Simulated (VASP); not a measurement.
# S (Fddd) in VASP: single point with LDA

Aim: the single point of S with LDA.

All numbers are computed with VASP 6.6.1; they aren't measurements. Logs are shortened: lines on timing, memory, paths and dates and some standing lists are left out, and cuts for length are marked.

## (1) The cell of the first run

It takes space group Fddd (No. 70, orthorhombic). The conventional cell has a = 9.965 Å, b = 12.258 Å, c = 23.554 Å, α = 90.00°, β = 90.00°, γ = 90.00°. Within 2.7 Å of S (site symmetry 1) lie 2 S at 2.05 Å. S (site symmetry 1) has 2 S at 2.05 Å within 2.7 Å. S (site symmetry 1) has 2 S at 2.05 Å within 2.7 Å. Within 2.7 Å of S (site symmetry 1) lie 2 S at 2.05 to 2.06 Å.

## (2) Single point, LDA

Contents of INCAR:

```
PREC = Accurate ; ENCUT = 520
EDIFF = 1E-6 ; ISMEAR = 0
SIGMA = 0.02 ; LREAL = Auto
LASPH = True ; NELM = 60
ALGO = Normal ; ISIF = 2
LWAVE = False ; LCHARG = True
GGA = CA ; LELF = True
LVHAR = True ; NBANDS = 118
LUSENCCL = False
```

Contents of KPOINTS:

```
regular mesh
0
Gamma
  4 4 4
```

Contents of POSCAR:

```
S
1.0
    0.0000000000      6.1288773139     11.7769112880
    4.9825998417      0.0000000000     11.7769112880
    4.9825998417      6.1288773139      0.0000000000
S
32
Direct
    0.9129947151      0.3394588277      0.3114943191
    0.3394588277      0.9129947151      0.4360521381
    0.4360521381      0.3114943191      0.3394588277
    0.3114943191      0.4360521381      0.9129947151
    0.3370052849      0.9105411723      0.9385056809
    0.9105411723      0.3370052849      0.8139478619
    0.8139478619      0.9385056809      0.9105411723
    0.9385056809      0.8139478619      0.3370052849
    0.9591633395      0.4442165136      0.3686825217
    0.4442165136      0.9591633395      0.2279376252
    0.2279376252      0.3686825217      0.4442165136
    0.3686825217      0.2279376252      0.9591633395
    0.2908366605      0.8057834864      0.8813174783
    0.8057834864      0.2908366605      0.0220623748
    0.0220623748      0.8813174783      0.8057834864
    0.8813174783      0.0220623748      0.2908366605
    0.6725572104      0.4693737046      0.4914256810
    0.4693737046      0.6725572104      0.3666434040
    0.3666434040      0.4914256810      0.4693737046
    0.4914256810      0.3666434040      0.6725572104
    0.5774427896      0.7806262954      0.7585743190
    0.7806262954      0.5774427896      0.8833565960
    0.8833565960      0.7585743190      0.7806262954
    0.7585743190      0.8833565960      0.5774427896
    0.8872358557      0.6286510815      0.1853852614
    0.6286510815      0.8872358557      0.2987278014
    0.2987278014      0.1853852614      0.6286510815
    0.1853852614      0.2987278014      0.8872358557
    0.3627641443      0.6213489185      0.0646147386
    0.6213489185      0.3627641443      0.9512721986
    0.9512721986      0.0646147386      0.6213489185
    0.0646147386      0.9512721986      0.3627641443
```

Potentials or basis: VASP PAW LDA potentials, release 64 (S).

Run with:

```
$ cat potpaw_LDA.64/S/POTCAR > POTCAR
$ mpirun -np 1 vasp_std > vasp.out
```

OUTCAR:

```text
PREC = Accurate
   ENCUT = 520
   EDIFF = 1E-6
   ISMEAR = 0
   LREAL = Auto
   LASPH = True
   NELM = 60
   ISIF = 2
   GGA = CA

 ion  position               nearest neighbor table
   1  0.913  0.339  0.311-   9 2.05  17 2.05
   2  0.339  0.913  0.436-  10 2.05  18 2.05
   3  0.436  0.311  0.339-  11 2.05  19 2.05
   4  0.311  0.436  0.913-  12 2.05  20 2.05
   5  0.337  0.911  0.939-  13 2.05  21 2.05
   6  0.911  0.337  0.814-  14 2.05  22 2.05
[... 24 lines left out ...]
  31  0.951  0.065  0.621-  15 2.05  32 2.06
  32  0.065  0.951  0.363-  16 2.05  31 2.06

  LATTYP: Found a face centered orthorhombic cell.
 ALAT       =     9.9651996834
 B/A-ratio  =     1.2300560969
 C/A-ratio  =     2.3636076872

  Lattice vectors:

 A1 = (   0.0000000000,   6.1288773139,  11.7769112880)
 A2 = (   4.9825998417,   0.0000000000,  11.7769112880)
 A3 = (   4.9825998417,   6.1288773139,   0.0000000000)

Analysis of symmetry for initial positions (statically):
=====================================================================
 Subroutine PRICEL returns:
 Original cell was already a primitive cell.

 Routine SETGRP: Setting up the symmetry group for a
 face centered orthorhombic supercell.

 Subroutine GETGRP returns: Found  8 space group operations
 (whereof  4 operations were pure point group operations)
 out of a pool of  8 trial point group operations.

The static configuration has the point symmetry D_2 .
 The point group associated with its full space group is D_2h.

Analysis of symmetry for dynamics (positions and initial velocities):
=====================================================================
 Subroutine PRICEL returns:
 Original cell was already a primitive cell.

 Routine SETGRP: Setting up the symmetry group for a
 face centered orthorhombic supercell.

 Subroutine GETGRP returns: Found  8 space group operations
 (whereof  4 operations were pure point group operations)
 out of a pool of  8 trial point group operations.

The dynamic configuration has the point symmetry D_2 .
 The point group associated with its full space group is D_2h.

 Subroutine INISYM returns: Found  8 space group operations
 (whereof  4 operations are pure point group operations),
 and found     1 'primitive' translations

----------------------------------------------------------------------------------------

                                     Primitive cell

  volume of cell :     719.2806

  direct lattice vectors                    reciprocal lattice vectors
     0.000000000  6.128877314 11.776911288    -0.100349218  0.081581010  0.042455954
     4.982599842  0.000000000 11.776911288     0.100349218 -0.081581010  0.042455954
     4.982599842  6.128877314  0.000000000     0.100349218  0.081581010 -0.042455954

  length of vectors
    13.276248590 12.787569772  7.898698520     0.136117357  0.136117357  0.136117357

  position of ions in fractional coordinates (direct lattice)
     0.912994715  0.339458828  0.311494319
     0.339458828  0.912994715  0.436052138
     0.436052138  0.311494319  0.339458828
     0.311494319  0.436052138  0.912994715
     0.337005285  0.910541172  0.938505681
     0.910541172  0.337005285  0.813947862
[... 24 lines left out ...]
     0.951272199  0.064614739  0.621348918
     0.064614739  0.951272199  0.362764144

  ion indices of the primitive-cell ions
   primitive index   ion index
                 1           1
                 2           2
                 3           3
                 4           4
                 5           5
                 6           6
[... 24 lines left out ...]
                31          31
                32          32

----------------------------------------------------------------------------------------

 KPOINTS: regular mesh

Automatic generation of k-mesh.
 Grid dimensions read from file:
 generate k-points for:    4    4    4

 Generating k-lattice:

  Cartesian coordinates                     Fractional coordinates (reciprocal lattice)
    -0.025087305  0.020395252  0.010613988     0.250000000  0.000000000 -0.000000000
     0.025087305 -0.020395252  0.010613988     0.000000000  0.250000000  0.000000000
     0.025087305  0.020395252 -0.010613988    -0.000000000  0.000000000  0.250000000

  Length of vectors
     0.034029339  0.034029339  0.034029339

  Shift w.r.t. Gamma in fractional coordinates (k-lattice)
     0.000000000  0.000000000  0.000000000

 Subroutine IBZKPT returns following result:
 ===========================================

 Found     18 irreducible k-points:

 Following reciprocal coordinates:
            Coordinates               Weight
  0.000000  0.000000  0.000000      1.000000
  0.250000  0.000000  0.000000      8.000000
  0.500000  0.000000  0.000000      4.000000
  0.250000  0.250000  0.000000      2.000000
  0.500000  0.250000  0.000000      8.000000
 -0.250000  0.250000  0.000000      4.000000
[... 10 lines left out ...]
 -0.250000  0.250000  0.500000      2.000000
  0.000000  0.500000  0.500000      1.000000
   k-points           NKPTS =     18   k-points in BZ     NKDIM =     18   number of bands    NBANDS=    118
   number of dos      NEDOS =    301   number of ions     NIONS =     32
   total plane-waves  NPLWV = 576000
   dimension x,y,z NGX =   100 NGY =   96 NGZ =   60
   dimension x,y,z NGXF=   200 NGYF=  192 NGZF=  120
   ions per type =              32
   NGX,Y,Z   is equivalent  to a cutoff of  12.52, 12.48, 12.63 a.u.
   NGXF,Y,Z  is equivalent  to a cutoff of  25.04, 24.96, 25.26 a.u.
 SYSTEM =  unknown system
   PREC   = accura    normal or accurate (medium, high low for compatibility)
   ISTART =      0    job   : 0-new  1-cont  2-samecut
   ICHARG =      2    charge: 1-file 2-atom 10-const
   ISPIN  =      1    spin polarized calculation?
   LNONCOLLINEAR =      F non collinear calculations
   LSORBIT =      F    spin-orbit coupling
   LASPH  =      T    aspherical Exc in radial PAW
   ENCUT  =  520.0 eV  38.22 Ry    6.18 a.u.  24.69 23.78 14.69*2*pi/ulx,y,z
   NELM   =     60;   NELMIN=  2; NELMDL= -5     # of ELM steps
   EDIFF  = 0.1E-05   stopping-criterion for ELM
   LREAL  =      T    real-space projection
   EDIFFG = 0.1E-04   stopping-criterion for IOM
   NSW    =      0    number of steps for IOM
   IBRION =     -1    ionic relax: 0-MD 1-quasi-New 2-CG
   NFREE  =      0    steps in history (QN), initial steepest desc. (CG)
   ISIF   =      2    stress and relaxation
   ISYM   =      2    0-nonsym 1-usesym 2-fastsym
   POTIM  = 0.5000    time-step for ionic-motion
   TEBEG  =    0.0;   TEEND  =   0.0 temperature during run
   PSTRESS=    0.0 pullay stress
   NELECT =     192.0000    total number of electrons
   NUPDOWN=      -1.0000    fix difference up-down
   EMIN   =  10.00;   EMAX   =-10.00  energy-range for DOS
   EFERMI =   0.00;   METHOD = LEGACY
   ISMEAR =     0;   SIGMA  =   0.02  broadening in eV -4-tet -1-fermi 0-gaus
   EFERMI_NEDOS =   21; number of points for ismear=-14 and -15
   IALGO  =     38    algorithm
   IMIX   =      4    mixing-type and parameters
     AMIX     =   0.40;   BMIX     =  1.00
     AMIX_MAG =   1.60;   BMIX_MAG =  1.00
  volume/ion in A,a.u.               =      22.48       151.69
  Fermi-wavevector in a.u.,A,eV,Ry     =   1.054085  1.991933 15.117379  1.111096
  Thomas-Fermi vector in A             =   2.189232
   LORBIT       =      0    0 simple, 1 ext, 2 COOP (PROOUT), +10 PAW based schemes
   GGA     = CA    functional components
   LHFCALC =     F    Hartree Fock is set to
   AEXX    =    0.0000 exact exchange contribution
   IVDW    =     0    specifies the selected vdW correction
   LEPSILON=     F    determine dielectric tensor
   LRPA    =     F    only Hartree local field effects (RPA)
 non-spin polarized calculation
 Gauss-broadening in eV      SIGMA  =   0.02
  energy-cutoff  :      520.00
  volume of cell :      719.28
 maximum number of plane-waves:     19411
 NGX is ok and might be reduce to   100

 number of electron     191.9999994 magnetization

 Free energy of the ion-electron system (eV)
  ---------------------------------------------------
  ext. energy  EPLUGINS =         0.00000000
  ---------------------------------------------------
  free energy    TOTEN  =      -149.18571875 eV

  energy without entropy =     -149.18571875  energy(sigma->0) =     -149.18571875

 E-fermi :   3.2677     XC(G=0):  -9.3248

 val. band max:        3.1744602245   @ k =   0.0000   0.0000   0.0000
 cond. band min:       4.8220963848   @ k =   0.0000   0.5000   0.5000
 fundamental gap:      1.6476361603
 Fermi energy:         3.2677185675

 k-point     1 :       0.0000    0.0000    0.0000
  band No.  band energies     occupation
      1     -13.6011      2.00000
      2     -13.2766      2.00000
      3     -13.2490      2.00000
      4     -13.2380      2.00000
      5     -12.7416      2.00000
      6     -12.5375      2.00000
[... 100 lines left out ...]
    107       5.9965      0.00000
    108       6.1955      0.00000

 k-point     2 :       0.2500    0.0000    0.0000
  band No.  band energies     occupation
      1     -13.5448      2.00000
      2     -13.2983      2.00000
      3     -13.2733      2.00000
      4     -13.2292      2.00000
      5     -12.7001      2.00000
      6     -12.6264      2.00000
[... 1768 lines left out ...]
 k-point    18 :       0.0000    0.5000    0.5000
  band No.  band energies     occupation
      1     -13.3253      2.00000
      2     -13.3253      2.00000
      3     -13.2946      2.00000
      4     -13.2946      2.00000
      5     -12.6810      2.00000
      6     -12.6810      2.00000
[... 100 lines left out ...]
    107       6.1500      0.00000
    108       6.1500      0.00000
 [bands above 108 left out]

------------------------ aborting loop because EDIFF is reached ----------------------------------------

  FORCE on cell =-STRESS in cart. coord.  units (eV):
  Direction    XX          YY          ZZ          XY          YZ          ZX
  --------------------------------------------------------------------------------------
  -------------------------------------------------------------------------------------
  Total       -2.1515422     -2.4772287     -3.0070736      0.0000000      0.0000000      0.0000000
  in kB       -4.7924999     -5.5179574     -6.6981721      0.0000000      0.0000000      0.0000000
  external PRESSURE =      -5.6695431 kB  Pullay stress =       0.0000000 kB

 VOLUME and BASIS-vectors are now :
 -----------------------------------------------------------------------------
  energy-cutoff  :      520.00
  volume of cell :      719.28
      direct lattice vectors                 reciprocal lattice vectors
     0.000000000  6.128877314 11.776911288    -0.100349218  0.081581010  0.042455954
     4.982599842  0.000000000 11.776911288     0.100349218 -0.081581010  0.042455954
     4.982599842  6.128877314  0.000000000     0.100349218  0.081581010 -0.042455954

 POSITION                                       TOTAL-FORCE (eV/Angst)
 -----------------------------------------------------------------------------------
      3.24344      7.50474     14.75003         0.114393      0.004473      0.022575
      6.72176      4.75301     14.75003        -0.114393     -0.004473      0.022575
      3.24344      4.75301      8.80379         0.114393     -0.004473     -0.022575
      6.72176      7.50474      8.80379        -0.114393      0.004473     -0.022575
      9.21306      7.81745     14.69224        -0.114393     -0.004473     -0.022575
      5.73474     10.56918     14.69224         0.114393      0.004473     -0.022575
[... 24 lines left out ...]
      3.41788      9.63840     11.96401        -0.089915      0.033348     -0.071778
      6.54732      2.61935     11.96401         0.089915     -0.033348     -0.071778
 -----------------------------------------------------------------------------------
    total drift:                                0.000000      0.000000      0.000000

  FREE ENERGIE OF THE ION-ELECTRON SYSTEM (eV)
  ---------------------------------------------------
  free  energy   TOTEN  =      -149.1857187461 eV

  energy  without entropy=     -149.1857187461  energy(sigma->0) =     -149.18571875
```

Run time: 5.8 min. Hardware: 1 × NVIDIA H100 80GB with 1 thread of AMD EPYC 7R13 (Zen 3), shared host; peak memory 2.3 GiB.

What came out:

```
Free energy            : -149.1857 eV
Pressure               : -0.6 GPa
Largest force          : 0.123 eV/Å
Band gap on the k mesh : 1.65 eV (least direct gap 1.86 eV)
```

Forces on the atoms (eV/Å):
```
S    0.114  0.004  0.023
S   -0.114 -0.004  0.023
S    0.114 -0.004 -0.023
S   -0.114  0.004 -0.023
S   -0.114 -0.004 -0.023
S    0.114  0.004 -0.023
S   -0.114  0.004  0.023
S    0.114 -0.004  0.023
S   -0.032 -0.112 -0.024
S    0.032  0.112 -0.024
S   -0.032  0.112  0.024
S    0.032 -0.112  0.024
S    0.032  0.112  0.024
S   -0.032 -0.112  0.024
S    0.032 -0.112 -0.024
S   -0.032  0.112 -0.024
S   -0.052 -0.084  0.073
S    0.052  0.084  0.073
S   -0.052  0.084 -0.073
S    0.052 -0.084 -0.073
S    0.052  0.084 -0.073
S   -0.052 -0.084 -0.073
S    0.052 -0.084  0.073
S   -0.052  0.084  0.073
S    0.090  0.033 -0.072
S   -0.090 -0.033 -0.072
S    0.090 -0.033  0.072
S   -0.090  0.033  0.072
S   -0.090 -0.033  0.072
S    0.090  0.033  0.072
S   -0.090  0.033 -0.072
S    0.090 -0.033 -0.072
```

Stress tensor (GPa, compression positive):
```
-0.48  0.00  0.00
 0.00 -0.55  0.00
 0.00  0.00 -0.67
```

Levels at points of the mesh, in eV from the valence-band top:
```csv
k point,band 94,band 95,band 96,band 97,band 98,band 99
"(0.00, 0.00, 0.00)",-0.73,-0.36,0.00,1.86,1.98,2.11
"(0.50, 0.00, 0.00)",-0.62,-0.57,-0.34,2.00,2.02,2.13
"(0.50, 0.50, 0.00)",-0.83,-0.18,-0.18,1.87,1.87,2.27
"(0.50, 0.00, 0.50)",-0.61,-0.24,-0.24,1.82,1.82,2.11
"(0.00, 0.50, 0.50)",-0.56,-0.32,-0.32,1.65,1.65,1.91
```

A k mesh can miss the band edges.
